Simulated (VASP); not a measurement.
Write the native input for VASP 6.6.1 that does the following.

| Quantity | Value |
| --- | --- |
| Task | electric field gradients |
| Functional | PBEsol |
| Potentials or basis | VASP PAW PBE potentials, release 64 (Al) |
| Cutoff | 520 eV |
| k mesh | 9 × 9 × 9 |
| Occupations | fermi-dirac, width 0.08 eV |
| Spin | no spin polarisation |
| Dipole correction | no |
| Further INCAR settings | ALGO = Normal; EDIFF = 1e-08; NBANDS = 10 |

The structure of Al lies in POSCAR:

```
Al
1.0
    0.0000000000      3.0233478945      3.0233478945
    3.0233478945      0.0000000000      3.0233478945
    3.0233478945      3.0233478945      0.0000000000
Al
2
Direct
    0.0000000000      0.0000000000      0.0000000000
    0.2500000000      0.2500000000      0.2500000000
```

One way to write it, as run:

INCAR

```
SYSTEM = Al
  ALGO = Normal
  EDIFF = 1E-8
  ENCUT = 520
  GGA = PS
  ISIF = 2
  ISMEAR = -1
  LASPH = .TRUE.
  LCHARG = .FALSE.
  LEFG = .TRUE.
  LREAL = .FALSE.
  LWAVE = .FALSE.
  NBANDS = 10
  NELM = 100
  PREC = Accurate
  SIGMA = 0.08
```

KPOINTS

```
k-points
0
G
  9 9 9
  0 0 0
```

Potentials or basis: VASP PAW PBE potentials, release 64 (Al).

Command:

```console
$ cat potpaw_PBE.64/Al/POTCAR > POTCAR
$ mpirun -np 1 vasp_std > vasp.out
```

It gave:

| Property | Result |
| --- | --- |
| Pressure | -1.0 GPa |
| Band gap on the k mesh | zero (band 3 reaches 4.85 eV, above the bottom of band 4 at 1.73 eV) |

Caveat: without QUAD_EFG the Cq values of the log hold for a quadrupole moment of 1 mb, not for the nuclei; the PAW data sets were made with another functional, which shifts forces and pressure a little.

Wall time 14 s on 1 thread of Intel(R) Xeon(R) Platinum 8488C (Sapphire Rapids) (shared host), peak memory 0.16 GiB.
